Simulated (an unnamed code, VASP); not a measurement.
# Ge: VASP beside the unnamed code

```
Ge
1.0
     7.40782    0.00000    0.00000
    -3.70391    6.41536    0.00000
     0.00000    0.00000    4.13123
Ge
6
Direct
  0.89463 0.44732 0.25000
  0.44732 0.89463 0.75000
  0.44732 0.55268 0.75000
  0.10537 0.55268 0.75000
  0.55268 0.44732 0.25000
  0.55268 0.10537 0.25000
```

Alike in both runs: functional PBE; k mesh 6 × 6 × 10; occupations gaussian, width 0.1 eV; no spin polarisation.

The unnamed code relaxed the structure, and its values are those at the end. VASP's run is a single point on that final structure, the one shown.

|  | VASP | unnamed code |
| --- | --- | --- |
| version | VASP 6.6.1 | unnamed code |
| potentials or method | VASP PAW PBE potentials, release 64 (Ge_d) | scalar-relativistic, plane waves, PAW |
| plane-wave cutoff (eV) | 500 | 420 |
| valence electrons in the cell | 84 | 84 |

|  | VASP | unnamed code | unnamed code less VASP |
| --- | --- | --- | --- |
| gap on the k mesh at the Fermi level (eV) | none | none | - |
| pressure (GPa) | -0.1 | 0.0 | +0.08 |
| rms of the force components (eV/Å) | 0.003 | 0.004 | +0.0006 |

A gap of «none» marks a metal or a gap that the smearing closes.

How long it took:

- unnamed code: 55 s of wall time on 1 thread of an Arm Neoverse V1, started by `dft run input.yaml --threads 1 --pin off --max-ram 2048MiB --backend cpu --events-out ev --progress --plain --runs-dir out`.

Each run was timed once on a host shared with other jobs, which can slow it. The unnamed code's time covers its whole relaxation, of 2 steps. The unnamed code was a development build.
